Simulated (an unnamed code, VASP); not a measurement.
This is a calculation of Li2S for the unnamed code.

The input input.yaml:

```yaml
crystal:
  lattice:
    - [0.0, 2.9002886734, 2.9002886734]
    - [2.9002886734, 0.0, 2.9002886734]
    - [2.9002886734, 2.9002886734, 0.0]
  atoms:
    - { symbol: S, position: [0.0, 0.0, 0.0] }
    - { symbol: Li, position: [0.75, 0.75, 0.75] }
    - { symbol: Li, position: [0.25, 0.25, 0.25] }
hamiltonian:
  xc: lda
  pseudopotentials: { kind: paw }
kpoints:
  mp_grid: { grid: [7, 7, 7] }
scf:
  occupations: { method: fermi_dirac, width: 0.05 }
output:
  forces: true
  stress: true
  eigenvalues: true
```

Potentials or basis: unnamed-code PAW.

Command:

```sh
$ dft run input.yaml --threads 1 --pin off --max-ram 3584MiB --backend cpu --events-out ev --progress --plain --runs-dir out
```

Q: Set up the same calculation for VASP 6.6.1. Potentials there: VASP PAW LDA potentials, release 64 (S, Li_sv).

A: As run (the cutoff follows the program's own potentials):

INCAR

```
SYSTEM = Li2S
ALGO = Normal
EDIFF = 1E-6
ENCUT = 750
GGA = CA
GGA_COMPAT = .False.
ISIF = 2
ISMEAR = -1
LASPH = .True.
LCHARG = .False.
LREAL = .False.
LWAVE = .False.
NBANDS = 13
NELM = 120
PREC = Accurate
SIGMA = 0.05
```

KPOINTS

```
k-points
0
Gamma
  7 7 7
  0 0 0
```

File POSCAR:

```
Li2S
1.0
    0.0000000000      2.9002886734      2.9002886734
    2.9002886734      0.0000000000      2.9002886734
    2.9002886734      2.9002886734      0.0000000000
S Li
1 2
Direct
    0.0000000000      0.0000000000      0.0000000000
    0.7500000000      0.7500000000      0.7500000000
    0.2500000000      0.2500000000      0.2500000000
```

Potentials or basis: VASP PAW LDA potentials, release 64 (S, Li_sv).

The run is started by

```sh
$ cat potpaw_LDA.64/S/POTCAR potpaw_LDA.64/Li_sv/POTCAR > POTCAR
$ mpirun -np 1 vasp_std > vasp.out
```

Both were run:

|  | VASP | unnamed code | unnamed code less VASP |
| --- | --- | --- | --- |
| gap on the k mesh at the Fermi level (eV) | 3.34 | 3.34 | -0.002 |
| least direct gap on the mesh (eV) | 3.80 | 3.79 | -0.010 |
| pressure (GPa) | -4.6 | -4.5 | +0.08 |

LDA's correlation is that of Perdew and Zunger in VASP and of Perdew and Wang (1992) in the unnamed code.

Noted on the unnamed code's run: odd divisions of the mesh miss points on the zone boundary, where band edges often lie, so the gap on the mesh can be too wide.

Run times:

- unnamed code: 0.68 s of wall time on 1 thread of an Intel Xeon at 2.3 GHz, started by `dft run input.yaml --threads 1 --pin off --max-ram 3584MiB --backend cpu --events-out ev --progress --plain --runs-dir out`.

Each run was timed once on a shared host, so it is rough. A time includes anything else that the run computed. The unnamed code was a development build.
